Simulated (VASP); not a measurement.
# Ru: single point with PBE

The system is Ru.

```
CELL_PARAMETERS angstrom
2.66962 0.01353 -0.00704
-1.32309 2.30367 0.00614
-0.01113 0.00480 4.20808
ATOMIC_POSITIONS crystal
Ru 0.35719 0.68495 0.25313
Ru 0.64281 0.31505 0.74687
```

This cell differs from its parent crystal: atoms moved at random and the cell strained at random.

```json
{
 "Program": "VASP 6.6.1",
 "Task": "single point",
 "Functional": "PBE",
 "Potentials or basis": "VASP PAW PBE potentials, release 64 (Ru_pv)",
 "Cutoff": "500 eV",
 "k mesh": "16 × 16 × 10",
 "Occupations": "gaussian, width 0.1 eV",
 "Spin": "no spin polarisation",
 "Dipole correction": "no",
 "Further INCAR settings": "ALGO = Normal; EDIFF = 1e-06; NBANDS = 21"
}
```

* Pressure: 22.3 GPa
* Largest force: 1.098 eV/Å
* Band gap on the k mesh: zero (bands 14 and 15 overlap by 3.31 eV)

Forces on the atoms (eV/Å):
```
Ru  -0.728 -0.701 -0.430
Ru   0.728  0.701  0.430
```

Stress tensor (GPa, compression positive):
```
18.95 -4.46  1.50
-4.46 23.40 -0.22
 1.50 -0.22 24.46
```

Levels at points of the mesh, in eV from the Fermi level:
| k point | band 12 | band 13 | band 14 | band 15 | band 16 | band 17 |
| --- | --- | --- | --- | --- | --- | --- |
| (0.00, 0.00, 0.00) | -2.11 | -1.95 | -1.78 | -1.13 | 0.76 | 1.38 |
| (0.50, 0.00, 0.00) | -1.64 | -1.61 | 1.59 | 1.80 | 2.18 | 3.87 |
| (0.00, 0.50, 0.00) | -2.13 | -1.67 | 1.42 | 1.92 | 2.03 | 4.58 |
| (0.50, 0.50, 0.00) | -1.94 | -1.65 | 1.49 | 1.89 | 1.99 | 4.42 |
| (0.00, 0.00, 0.50) | -2.84 | -2.84 | -2.74 | 0.34 | 0.50 | 0.64 |
| (0.50, 0.00, 0.50) | -1.02 | 0.03 | 0.03 | 1.77 | 1.77 | 3.82 |
| (0.00, 0.50, 0.50) | -1.00 | 0.78 | 0.83 | 1.73 | 1.77 | 3.16 |
| (0.50, 0.50, 0.50) | -1.05 | 0.58 | 0.65 | 1.75 | 1.81 | 3.46 |

Run time: 9.4 min on 1 thread of Oxide Virtual Turin-like Processor, with other jobs on the host, peak memory 0.54 GiB.

Caveat: the cell differs from its parent crystal (atoms moved at random and the cell strained at random); the stress differs along the axes, from 19 to 24 GPa; forces of over 1 eV/Å act on the atoms, so gaps and moduli don't describe the material at rest.
